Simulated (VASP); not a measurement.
Write the native input for VASP 6.6.1 that does the following.

* Task: single point
* Functional: r2SCAN
* Potentials or basis: VASP PAW PBE potentials, release 64 (V_sv)
* Cutoff: 520 eV
* k mesh: 12 × 12 × 6
* Occupations: fermi-dirac, width 0.05 eV
* Spin: collinear spin, ferromagnetic start
* Starting moments: [2.0, 2.0] μB
* Dipole correction: no
* Further INCAR settings: ALGO = Normal; EDIFF = 1e-06; NBANDS = 24

The system is V.

```
CELL_PARAMETERS angstrom
2.56910 0.00000 0.00000
-1.28455 2.22490 0.00000
0.00000 0.00000 4.65950
ATOMIC_POSITIONS crystal
V 0.33333 0.66667 0.25000
V 0.66667 0.33333 0.75000
```

This isn't the form of V at room conditions, which is bcc.

These files were run (other wordings do the same):

POSCAR

```
V
1.0
    2.5690966245      0.0000000000      0.0000000000
   -1.2845483122      2.2249029415      0.0000000000
    0.0000000000      0.0000000000      4.6594993097
V
2
Direct
    0.3333333333      0.6666666667      0.2500000000
    0.6666666667      0.3333333333      0.7500000000
```

INCAR.step1

```
ALGO = Normal
EDIFF = 1E-4
ENCUT = 520
GGA = PE
ISMEAR = -1
ISPIN = 2
LASPH = T
LCHARG = F
LMAXMIX = 4
LREAL = F
LWAVE = T
MAGMOM = 2 2
NBANDS = 24
NELM = 150
PREC = Accurate
SIGMA = 0.05
```

INCAR.step2

```
ALGO = Normal
EDIFF = 1E-6
ENCUT = 520
ISIF = 2
ISMEAR = -1
ISPIN = 2
ISTART = 1
LASPH = T
LCHARG = T
LELF = T
LMAXMIX = 4
LMIXTAU = T
LORBIT = 11
LREAL = F
LVHAR = T
LWAVE = F
MAGMOM = 2 2
METAGGA = R2SCAN
NBANDS = 24
NELM = 150
PREC = Accurate
SIGMA = 0.05
```

KPOINTS

```
k-points
0
Gamma
  12 12 6
```

Potentials or basis: VASP PAW PBE potentials, release 64 (V_sv).

The run is started by

```sh
$ cat potpaw_PBE.64/V_sv/POTCAR > POTCAR
$ cp INCAR.step1 INCAR
$ mpirun -np 1 vasp_std > vasp.out
$ cp INCAR.step2 INCAR
$ mpirun -np 1 vasp_std > vasp.out
```

It gave:

```yaml
Pressure: 5.0 GPa
Band_gap_on_the_k_mesh: zero (filled and empty bands overlap)
Net_moment: 0.00 μB per cell
Valence_electrons_inside_the_program's_atomic_spheres: V 11.67
```

Caveat: the cell stands under pressure; the moments typed at the start vanished in this run; the PAW data sets were made with another functional, which shifts forces and pressure a little.

It took 4.7 min on 1 thread of Intel(R) Xeon(R) Platinum 8259CL CPU @ 2.50GHz (Skylake/Cascade Lake), with other jobs on the host, peak memory 0.2 GiB.
